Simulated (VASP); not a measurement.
# AlIn in VASP: notebook

The runs below take AlIn through single point, with PBE.

Everything below comes from runs of VASP 6.6.1. Logs are shortened: lines on timing, memory, paths and dates and some standing lists are left out, and cuts for length are marked.

## 1. The cell of the first run

The structure is hexagonal, space group P6/mmm (No. 191). The conventional cell has a = 3.114 Å, b = 3.114 Å, c = 5.942 Å, α = 90.00°, β = 90.00°, γ = 120.00°. Within 3.9 Å of Al (site symmetry 6/mmm) lie 2 In at 2.97 Å and 6 Al at 3.11 Å. In (site symmetry 6/mmm) has 2 Al at 2.97 Å and 6 In at 3.11 Å within 3.9 Å.

## 2. Single point, PBE

INCAR

```
SYSTEM = AlIn
  PREC = Accurate
  ENCUT = 520
  EDIFF = 1E-7
  ISMEAR = -1
  SIGMA = 0.05
  LREAL = .False.
  LASPH = .True.
  NELM = 100
  ALGO = Normal
  ISIF = 2
  LWAVE = .False.
  LCHARG = .False.
  GGA = PE
  NBANDS = 15
```

KPOINTS

```
Automatic mesh
0
Gamma
  10 10 5
  0 0 0
```

POSCAR

```
AlIn
1.0
    3.1140301093      0.0000000000      0.0000000000
   -1.5570201527      2.6968351308      0.0000000000
    0.0000000000      0.0000000000      5.9423239213
Al In
1 1
Direct
    0.0000000000      0.0000000000      0.0000000000
    0.0000000000      0.0000000000      0.5000000000
```

Potentials or basis: VASP PAW PBE potentials, release 64 (Al, In_d).

On the command line:

```
cat potpaw_PBE.64/Al/POTCAR potpaw_PBE.64/In_d/POTCAR > POTCAR
mpirun -np 1 vasp_std > vasp.out
```

OUTCAR:

```text
SYSTEM = AlIn
   PREC = Accurate
   ENCUT = 520
   EDIFF = 1E-7
   ISMEAR = -1
   LREAL = .False.
   LASPH = .True.
   NELM = 100
   ISIF = 2
   GGA = PE

 ion  position               nearest neighbor table
   1  0.000  0.000  0.000-   2 2.97   2 2.97
   2  0.000  0.000  0.500-   1 2.97   1 2.97

  LATTYP: Found a hexagonal cell.
 ALAT       =     3.1140301093
 C/A-ratio  =     1.9082422818

  Lattice vectors:

 A1 = (   3.1140301093,   0.0000000000,   0.0000000000)
 A2 = (  -1.5570201527,   2.6968351308,   0.0000000000)
 A3 = (   0.0000000000,   0.0000000000,   5.9423239213)

Analysis of symmetry for initial positions (statically):
=====================================================================
 Subroutine PRICEL returns:
 Original cell was already a primitive cell.

 Routine SETGRP: Setting up the symmetry group for a
 hexagonal supercell.

 Subroutine GETGRP returns: Found 24 space group operations
 (whereof 24 operations were pure point group operations)
 out of a pool of 24 trial point group operations.

The static configuration has the point symmetry D_6h.

Analysis of symmetry for dynamics (positions and initial velocities):
=====================================================================
 Subroutine PRICEL returns:
 Original cell was already a primitive cell.

 Routine SETGRP: Setting up the symmetry group for a
 hexagonal supercell.

 Subroutine GETGRP returns: Found 24 space group operations
 (whereof 24 operations were pure point group operations)
 out of a pool of 24 trial point group operations.

The dynamic configuration has the point symmetry D_6h.

 Subroutine INISYM returns: Found 24 space group operations
 (whereof 24 operations are pure point group operations),
 and found     1 'primitive' translations

----------------------------------------------------------------------------------------

                                     Primitive cell

  volume of cell :      49.9038

  direct lattice vectors                    reciprocal lattice vectors
     3.114030109  0.000000000  0.000000000     0.321127274  0.185403116  0.000000000
    -1.557020153  2.696835131  0.000000000     0.000000000  0.370805018  0.000000000
     0.000000000  0.000000000  5.942323921     0.000000000  0.000000000  0.168284330

  length of vectors
     3.114030109  3.114037809  5.942323921     0.370805935  0.370805018  0.168284330

  position of ions in fractional coordinates (direct lattice)
     0.000000000  0.000000000  0.000000000
     0.000000000  0.000000000  0.500000000

  ion indices of the primitive-cell ions
   primitive index   ion index
                 1           1
[... 85 lines left out ...]
   NUPDOWN=      -1.0000    fix difference up-down
   EMIN   =  10.00;   EMAX   =-10.00  energy-range for DOS
   EFERMI =   0.00;   METHOD = LEGACY
   ISMEAR =    -1;   SIGMA  =   0.05  broadening in eV -4-tet -1-fermi 0-gaus
   EFERMI_NEDOS =   21; number of points for ismear=-14 and -15
   IALGO  =     38    algorithm
   IMIX   =      4    mixing-type and parameters
     AMIX     =   0.40;   BMIX     =  1.00
     AMIX_MAG =   1.60;   BMIX_MAG =  1.00
  volume/ion in A,a.u.               =      24.95       168.38
  Fermi-wavevector in a.u.,A,eV,Ry     =   1.120479  2.117398 17.081744  1.255473
  Thomas-Fermi vector in A             =   2.257126
   LORBIT       =      0    0 simple, 1 ext, 2 COOP (PROOUT), +10 PAW based schemes
   GGA     = PE    functional components
   LHFCALC =     F    Hartree Fock is set to
   AEXX    =    0.0000 exact exchange contribution
   IVDW    =     0    specifies the selected vdW correction
   LEPSILON=     F    determine dielectric tensor
   LRPA    =     F    only Hartree local field effects (RPA)
 non-spin polarized calculation
  energy-cutoff  :      520.00
  volume of cell :       49.90
 maximum number of plane-waves:      1356
 NGX is ok and might be reduce to    24
   NGX = 11   NGY = 11   NGZ = 23

 number of electron      16.0000006 magnetization

 Free energy of the ion-electron system (eV)
  ---------------------------------------------------
  ext. energy  EPLUGINS =         0.00000000
  ---------------------------------------------------
  free energy    TOTEN  =        -5.75398460 eV

  energy without entropy =       -5.73587530  energy(sigma->0) =       -5.74492995

 E-fermi :   5.9923     XC(G=0):  -9.5878

 val. band max:        5.9503053982   @ k =   0.1000   0.0000   0.4000
 cond. band min:       6.0124935747   @ k =   0.3000   0.1000   0.2000
 fundamental gap:      0.0621881765
 Fermi energy:         5.9922785608

 k-point     1 :       0.0000    0.0000    0.0000
  band No.  band energies     occupation
      1      -8.8003      2.00000
      2      -8.6685      2.00000
      3      -8.6685      2.00000
      4      -8.3402      2.00000
      5      -8.3402      2.00000
      6      -3.2192      2.00000
      7       0.5634      2.00000
      8       2.3364      2.00000
      9      13.2112      0.00000
     10      14.9852      0.00000
     11      15.6016      0.00000
     12      15.6017      0.00000
     13      17.6018      0.00000
     14      17.6018      0.00000
[... 401 lines left out ...]
      2      -8.6269      2.00000
      3      -8.4222      2.00000
      4      -8.3917      2.00000
      5      -8.2289      2.00000
      6       1.4649      2.00000
      7       3.8152      2.00000
      8       3.9380      2.00000
      9       5.9366      1.50532
     10       7.8205      0.00000
     11       9.9365      0.00000
     12      10.8005      0.00000
     13      12.4151      0.00000
     14      14.9234      0.00000
     15      16.1284      0.00000

 [... further k-points ...]

------------------------ aborting loop because EDIFF is reached ----------------------------------------

  FORCE on cell =-STRESS in cart. coord.  units (eV):
  Direction    XX          YY          ZZ          XY          YZ          ZX
  --------------------------------------------------------------------------------------
  -------------------------------------------------------------------------------------
  Total       -0.6581186     -0.6581215     -0.9042699      0.0000012     -0.0000000      0.0000000
  in kB      -21.1291120    -21.1292052    -29.0318775      0.0000399     -0.0000000      0.0000000
  external PRESSURE =     -23.7633982 kB  Pullay stress =       0.0000000 kB

 VOLUME and BASIS-vectors are now :
 -----------------------------------------------------------------------------
  energy-cutoff  :      520.00
  volume of cell :       49.90
      direct lattice vectors                 reciprocal lattice vectors
     3.114030109  0.000000000  0.000000000     0.321127274  0.185403116  0.000000000
    -1.557020153  2.696835131  0.000000000     0.000000000  0.370805018  0.000000000
     0.000000000  0.000000000  5.942323921     0.000000000  0.000000000  0.168284330

 POSITION                                       TOTAL-FORCE (eV/Angst)
 -----------------------------------------------------------------------------------
      0.00000      0.00000      0.00000         0.000000      0.000000      0.000000
      0.00000      0.00000      2.97116        -0.000000      0.000000      0.000000
 -----------------------------------------------------------------------------------
    total drift:                                0.000000      0.000000      0.000000

  FREE ENERGIE OF THE ION-ELECTRON SYSTEM (eV)
  ---------------------------------------------------
  free  energy   TOTEN  =        -5.7539845961 eV

  energy  without entropy=       -5.7358752959  energy(sigma->0) =       -5.74492995
```

Wall time 22 s (1 thread of Intel Xeon Platinum 8375C at 2.90GHz (Ice Lake), shared host); peak memory 0.18 GiB.

Results:

```yaml
Free_energy: -5.7540 eV
Pressure: -2.4 GPa
Band_gap_on_the_k_mesh: zero (band 8 reaches 7.60 eV, above the bottom of band 9 at 4.20 eV)
```

Levels at points of the mesh, in eV from the Fermi level:
```tsv
k point	band 5	band 6	band 7	band 8	band 9	band 10	band 11	band 12
(0.00, 0.00, 0.00)	-14.33	-9.21	-5.43	-3.66	7.22	8.99	9.61	9.61
(0.50, 0.00, 0.00)	-14.18	-4.16	-3.28	-0.46	-0.11	0.21	3.52	5.64
```

Caveat: spin-orbit coupling is left out, which moves the levels of the heavy elements.

## 3. Single point, PBE (atoms moved at random)

INCAR, as its differences from that of step 2:

```diff
@@ -8,4 +8,4 @@
   LASPH = .True.
-  NELM = 100
-  ALGO = Normal
+  NELM = 80
+  ALGO = Fast
   ISIF = 2
```

KPOINTS is that of step 2.

POSCAR

```
AlIn
1.0
    3.0541300000      0.0000000000      0.0000000000
   -1.5270700000      2.6449600000      0.0000000000
    0.0000000000      0.0000000000      5.8280200000
Al In
1 1
Direct
    0.0086010000      0.0187110000      0.0049970000
    0.0123300000      0.0018390000      0.5068790000
```

Potentials or basis: VASP PAW PBE potentials, release 64 (Al, In_d).

On the command line:

```
cat potpaw_PBE.64/Al/POTCAR potpaw_PBE.64/In_d/POTCAR > POTCAR
mpirun -np 1 vasp_std > vasp.out
```

Run time: 2.5 min. Hardware: 1 thread of Intel Xeon Platinum 8375C at 2.90GHz (Ice Lake), shared host; peak memory 0.3 GiB.

It converged, with:

* Free energy: -5.7768 eV
* Pressure: -0.1 GPa
* Largest force: 0.034 eV/Å
* Band gap on the k mesh: zero (band 8 reaches 8.22 eV, above the bottom of band 9 at 4.64 eV)

Forces on the atoms (eV/Å):
```
Al  -0.002  0.002  0.034
In   0.002 -0.002 -0.034
```

Stress tensor (GPa, compression positive):
```
 0.22  0.00 -0.01
 0.00  0.22  0.01
-0.01  0.01 -0.88
```

Levels at points of the mesh, in eV from the Fermi level:
| k point | band 4 | band 5 | band 6 | band 7 | band 8 | band 9 | band 10 | band 11 | band 12 | band 13 |
| --- | --- | --- | --- | --- | --- | --- | --- | --- | --- | --- |
| (0.00, 0.00, 0.00) | -14.36 | -14.36 | -9.57 | -5.52 | -3.89 | 7.53 | 9.27 | 10.15 | 10.15 | 11.92 |
| (0.50, 0.00, 0.00) | -14.40 | -14.18 | -4.17 | -3.50 | -0.51 | 0.15 | 0.20 | 3.50 | 5.90 | 7.91 |
| (0.00, 0.50, 0.00) | -14.40 | -14.18 | -4.17 | -3.50 | -0.51 | 0.15 | 0.20 | 3.50 | 5.90 | 7.92 |
| (0.50, 0.50, 0.00) | -14.40 | -14.18 | -4.17 | -3.50 | -0.51 | 0.15 | 0.20 | 3.50 | 5.90 | 7.93 |

Caveat: the cell differs from its parent crystal (atoms moved at random); spin-orbit coupling is left out, which moves the levels of the heavy elements.
